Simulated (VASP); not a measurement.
# BaO (Fm-3m) in VASP: single point with PBE

Aim: the single point of BaO with PBE.

Program: VASP 6.6.1. These are calculated values, not measurements. Logs are shortened: lines on timing, memory, paths and dates and some standing lists are left out, and cuts for length are marked.

## Step 1: The cell of the first run

It takes space group Fm-3m (No. 225, cubic). The conventional cell has a = 5.500 Å, b = 5.500 Å, c = 5.500 Å, α = 90.00°, β = 90.00°, γ = 90.00°. Within 3.6 Å of Ba (site symmetry m-3m) lie 6 O at 2.75 Å. Within 3.6 Å of O (site symmetry m-3m) lie 6 Ba at 2.75 Å.

## Step 2: Single point, PBE

The input, INCAR:

```
SYSTEM = BaO
  PREC = Accurate
  ENCUT = 1340
  EDIFF = 1E-6
  ISMEAR = 0
  SIGMA = 0.01
  LREAL = .FALSE.
  LASPH = .TRUE.
  NELM = 120
  ALGO = Normal
  ISIF = 2
  LWAVE = .FALSE.
  LCHARG = .FALSE.
  GGA = PE
  NBANDS = 15
  GGA_COMPAT = .FALSE.
```

The input, KPOINTS:

```
Automatic mesh
0
G
  5 5 5
  0 0 0
```

The input, POSCAR:

```
BaO
1.0
    0.0000000000      2.7500000000      2.7500000000
    2.7500000000      0.0000000000      2.7500000000
    2.7500000000      2.7500000000      0.0000000000
Ba O
1 1
Direct
    0.0000000000      0.0000000000      0.0000000000
    0.5000000000      0.5000000000      0.5000000000
```

Potentials or basis: VASP PAW PBE potentials, release 64 (Ba_sv, O_h).

Launch:

```
$ cat potpaw_PBE.64/Ba_sv/POTCAR potpaw_PBE.64/O_h/POTCAR > POTCAR
$ mpirun -np 1 vasp_std > vasp.out
```

OUTCAR:

```text
SYSTEM = BaO
   PREC = Accurate
   ENCUT = 1340
   EDIFF = 1E-6
   ISMEAR = 0
   LREAL = .FALSE.
   LASPH = .TRUE.
   NELM = 120
   ISIF = 2
   GGA = PE

 ion  position               nearest neighbor table
   1  0.000  0.000  0.000-   2 2.75   2 2.75   2 2.75   2 2.75   2 2.75   2 2.75
   2  0.500  0.500  0.500-   1 2.75   1 2.75   1 2.75   1 2.75   1 2.75   1 2.75

  LATTYP: Found a face centered cubic cell.
 ALAT       =     5.5000000000

  Lattice vectors:

 A1 = (   0.0000000000,   2.7500000000,   2.7500000000)
 A2 = (   2.7500000000,   0.0000000000,   2.7500000000)
 A3 = (   2.7500000000,   2.7500000000,   0.0000000000)

Analysis of symmetry for initial positions (statically):
=====================================================================
 Subroutine PRICEL returns:
 Original cell was already a primitive cell.

 Routine SETGRP: Setting up the symmetry group for a
 face centered cubic supercell.

 Subroutine GETGRP returns: Found 48 space group operations
 (whereof 48 operations were pure point group operations)
 out of a pool of 48 trial point group operations.

The static configuration has the point symmetry O_h .

Analysis of symmetry for dynamics (positions and initial velocities):
=====================================================================
 Subroutine PRICEL returns:
 Original cell was already a primitive cell.

 Routine SETGRP: Setting up the symmetry group for a
 face centered cubic supercell.

 Subroutine GETGRP returns: Found 48 space group operations
 (whereof 48 operations were pure point group operations)
 out of a pool of 48 trial point group operations.

The dynamic configuration has the point symmetry O_h .

 Subroutine INISYM returns: Found 48 space group operations
 (whereof 48 operations are pure point group operations),
 and found     1 'primitive' translations

----------------------------------------------------------------------------------------

                                     Primitive cell

  volume of cell :      41.5938

  direct lattice vectors                    reciprocal lattice vectors
     0.000000000  2.750000000  2.750000000    -0.181818182  0.181818182  0.181818182
     2.750000000  0.000000000  2.750000000     0.181818182 -0.181818182  0.181818182
     2.750000000  2.750000000  0.000000000     0.181818182  0.181818182 -0.181818182

  length of vectors
     3.889087297  3.889087297  3.889087297     0.314918329  0.314918329  0.314918329

  position of ions in fractional coordinates (direct lattice)
     0.000000000  0.000000000  0.000000000
     0.500000000  0.500000000  0.500000000

  ion indices of the primitive-cell ions
   primitive index   ion index
                 1           1
                 2           2

----------------------------------------------------------------------------------------

 KPOINTS: Automatic mesh

Automatic generation of k-mesh.
 Grid dimensions read from file:
 generate k-points for:    5    5    5

 Generating k-lattice:

  Cartesian coordinates                     Fractional coordinates (reciprocal lattice)
    -0.036363636  0.036363636  0.036363636     0.200000000  0.000000000  0.000000000
     0.036363636 -0.036363636  0.036363636     0.000000000  0.200000000  0.000000000
     0.036363636  0.036363636 -0.036363636     0.000000000  0.000000000  0.200000000

  Length of vectors
     0.062983666  0.062983666  0.062983666

  Shift w.r.t. Gamma in fractional coordinates (k-lattice)
     0.000000000  0.000000000  0.000000000

 Subroutine IBZKPT returns following result:
 ===========================================

 Found     10 irreducible k-points:

 Following reciprocal coordinates:
            Coordinates               Weight
  0.000000  0.000000  0.000000      1.000000
  0.200000  0.000000  0.000000      8.000000
  0.400000  0.000000  0.000000      8.000000
  0.200000  0.200000  0.000000      6.000000
  0.400000  0.200000  0.000000     24.000000
 -0.400000  0.200000  0.000000     24.000000
 -0.200000  0.200000  0.000000     12.000000
  0.400000  0.400000  0.000000      6.000000
 -0.400000  0.400000  0.000000     12.000000
 -0.400000  0.400000  0.200000     24.000000
   k-points           NKPTS =     10   k-points in BZ     NKDIM =     10   number of bands    NBANDS=     15
   number of dos      NEDOS =    301   number of ions     NIONS =      2
   total plane-waves  NPLWV = 110592
   dimension x,y,z NGX =    48 NGY =   48 NGZ =   48
   dimension x,y,z NGXF=    96 NGYF=   96 NGZF=   96
   ions per type =               1   1
   NGX,Y,Z   is equivalent  to a cutoff of  20.52, 20.52, 20.52 a.u.
   NGXF,Y,Z  is equivalent  to a cutoff of  41.04, 41.04, 41.04 a.u.
 SYSTEM =  BaO
   PREC   = accura    normal or accurate (medium, high low for compatibility)
   ISTART =      0    job   : 0-new  1-cont  2-samecut
   ICHARG =      2    charge: 1-file 2-atom 10-const
   ISPIN  =      1    spin polarized calculation?
   LNONCOLLINEAR =      F non collinear calculations
   LSORBIT =      F    spin-orbit coupling
   LASPH  =      T    aspherical Exc in radial PAW
   ENCUT  = 1340.0 eV  98.49 Ry    9.92 a.u.  11.61 11.61 11.61*2*pi/ulx,y,z
   NELM   =    120;   NELMIN=  2; NELMDL= -5     # of ELM steps
   EDIFF  = 0.1E-05   stopping-criterion for ELM
   LREAL  =      F    real-space projection
[... 7 lines left out ...]
   TEBEG  =    0.0;   TEEND  =   0.0 temperature during run
   PSTRESS=    0.0 pullay stress
   NELECT =      16.0000    total number of electrons
   NUPDOWN=      -1.0000    fix difference up-down
   EMIN   =  10.00;   EMAX   =-10.00  energy-range for DOS
   EFERMI =   0.00;   METHOD = LEGACY
   ISMEAR =     0;   SIGMA  =   0.01  broadening in eV -4-tet -1-fermi 0-gaus
   EFERMI_NEDOS =   21; number of points for ismear=-14 and -15
   IALGO  =     38    algorithm
   IMIX   =      4    mixing-type and parameters
     AMIX     =   0.40;   BMIX     =  1.00
     AMIX_MAG =   1.60;   BMIX_MAG =  1.00
  volume/ion in A,a.u.               =      20.80       140.34
  Fermi-wavevector in a.u.,A,eV,Ry     =   1.190617  2.249940 19.287200  1.417569
  Thomas-Fermi vector in A             =   2.326698
   LORBIT       =      0    0 simple, 1 ext, 2 COOP (PROOUT), +10 PAW based schemes
   GGA     = PE    functional components
   LHFCALC =     F    Hartree Fock is set to
   AEXX    =    0.0000 exact exchange contribution
   IVDW    =     0    specifies the selected vdW correction
   LEPSILON=     F    determine dielectric tensor
   LRPA    =     F    only Hartree local field effects (RPA)
 non-spin polarized calculation
 Gauss-broadening in eV      SIGMA  =   0.01
  energy-cutoff  :     1340.00
  volume of cell :       41.59
 maximum number of plane-waves:      4675
 NGX is ok and might be reduce to    48
   NGX = 23   NGY = 23   NGZ = 23

 number of electron      16.0000000 magnetization

 Free energy of the ion-electron system (eV)
  ---------------------------------------------------
  ext. energy  EPLUGINS =         0.00000000
  ---------------------------------------------------
  free energy    TOTEN  =       -11.77724172 eV

  energy without entropy =      -11.77724172  energy(sigma->0) =      -11.77724172

 E-fermi :   2.1805     XC(G=0):  -9.7191

 val. band max:        2.1121833735   @ k =  -0.4000   0.4000   0.0000
 cond. band min:       4.2850649002   @ k =   0.4000   0.4000   0.0000
 fundamental gap:      2.1728815268
 Fermi energy:         2.1805100407

 k-point     1 :       0.0000    0.0000    0.0000
  band No.  band energies     occupation
      1     -23.7043      2.00000
      2     -12.8653      2.00000
      3      -8.1756      2.00000
      4      -8.1756      2.00000
      5      -8.1756      2.00000
      6       1.8155      2.00000
      7       1.8155      2.00000
      8       1.8155      2.00000
      9       5.8528      0.00000
     10       6.8811      0.00000
     11       6.8811      0.00000
     12       6.8811      0.00000
     13       9.2013      0.00000
     14       9.2013      0.00000
     15      12.2014      0.00000

 k-point     2 :       0.2000    0.0000    0.0000
  band No.  band energies     occupation
      1     -23.6102      2.00000
      2     -13.1351      2.00000
      3      -8.2602      2.00000
      4      -8.2200      2.00000
      5      -8.2200      2.00000
      6       1.0950      2.00000
      7       1.3490      2.00000
      8       1.3490      2.00000
      9       6.6311      0.00000
     10       7.4443      0.00000
     11       7.6130      0.00000
     12       7.6130      0.00000
     13      10.1792      0.00000
     14      10.1792      0.00000
     15      14.4188      0.00000

 k-point     3 :       0.4000    0.0000    0.0000
  band No.  band energies     occupation
      1     -23.4505      2.00000
      2     -13.5736      2.00000
      3      -8.3793      2.00000
      4      -8.2886      2.00000
      5      -8.2886      2.00000
      6       0.2557      2.00000
      7       0.7314      2.00000
      8       0.7314      2.00000
      9       7.0217      0.00000
     10       9.1149      0.00000
     11       9.1149      0.00000
     12      10.0211      0.00000
     13      12.1821      0.00000
     14      12.1821      0.00000
     15      16.2658      0.00000
[... 91 lines left out ...]
 k-point     9 :      -0.4000    0.4000    0.0000
  band No.  band energies     occupation
      1     -23.3473      2.00000
      2     -13.2145      2.00000
      3      -9.5846      2.00000
      4      -8.7058      2.00000
      5      -8.6817      2.00000
      6       1.4511      2.00000
      7       1.5983      2.00000
      8       2.1122      2.00000
      9       5.1089      0.00000
     10       9.0151      0.00000
     11       9.3537      0.00000
     12      11.2794      0.00000
     13      11.6655      0.00000
     14      14.4023      0.00000
     15      14.8307      0.00000

 k-point    10 :      -0.4000    0.4000    0.2000
  band No.  band energies     occupation
      1     -23.3640      2.00000
      2     -13.3227      2.00000
      3      -9.1669      2.00000
      4      -9.0868      2.00000
      5      -8.2904      2.00000
      6       0.8367      2.00000
      7       1.5978      2.00000
      8       1.9114      2.00000
      9       6.0823      0.00000
     10       7.9228      0.00000
     11       9.3441      0.00000
     12      11.1728      0.00000
     13      11.9220      0.00000
     14      14.1319      0.00000
     15      15.2459      0.00000

------------------------ aborting loop because EDIFF is reached ----------------------------------------

  FORCE on cell =-STRESS in cart. coord.  units (eV):
  Direction    XX          YY          ZZ          XY          YZ          ZX
  --------------------------------------------------------------------------------------
  -------------------------------------------------------------------------------------
  Total        1.2465784      1.2465784      1.2465784     -0.0000000     -0.0000000      0.0000000
  in kB       48.0177832     48.0177832     48.0177832     -0.0000000     -0.0000000      0.0000000
  external PRESSURE =      48.0177832 kB  Pullay stress =       0.0000000 kB

 VOLUME and BASIS-vectors are now :
 -----------------------------------------------------------------------------
  energy-cutoff  :     1340.00
  volume of cell :       41.59
      direct lattice vectors                 reciprocal lattice vectors
     0.000000000  2.750000000  2.750000000    -0.181818182  0.181818182  0.181818182
     2.750000000  0.000000000  2.750000000     0.181818182 -0.181818182  0.181818182
     2.750000000  2.750000000  0.000000000     0.181818182  0.181818182 -0.181818182

 POSITION                                       TOTAL-FORCE (eV/Angst)
 -----------------------------------------------------------------------------------
      0.00000      0.00000      0.00000         0.000000      0.000000     -0.000000
      2.75000      2.75000      2.75000         0.000000     -0.000000      0.000000
 -----------------------------------------------------------------------------------
    total drift:                               -0.000000     -0.000000     -0.000000

  FREE ENERGIE OF THE ION-ELECTRON SYSTEM (eV)
  ---------------------------------------------------
  free  energy   TOTEN  =       -11.7772417245 eV

  energy  without entropy=      -11.7772417245  energy(sigma->0) =      -11.77724172
```

Wall time 37 s (1 thread of AMD EPYC 7R13 (Zen 3), shared host); peak memory 0.3 GiB.

What came out:

- Free energy: -11.7772 eV
- Pressure: 4.8 GPa
- Band gap on the k mesh: 2.17 eV (least direct gap 2.31 eV)

Caveat: the cell stands under pressure; spin-orbit coupling is left out, which moves the levels of the heavy elements; an odd mesh through Γ misses points on the zone boundary, where band edges can lie. As with any semilocal functional, this PBE gap is likely too small.
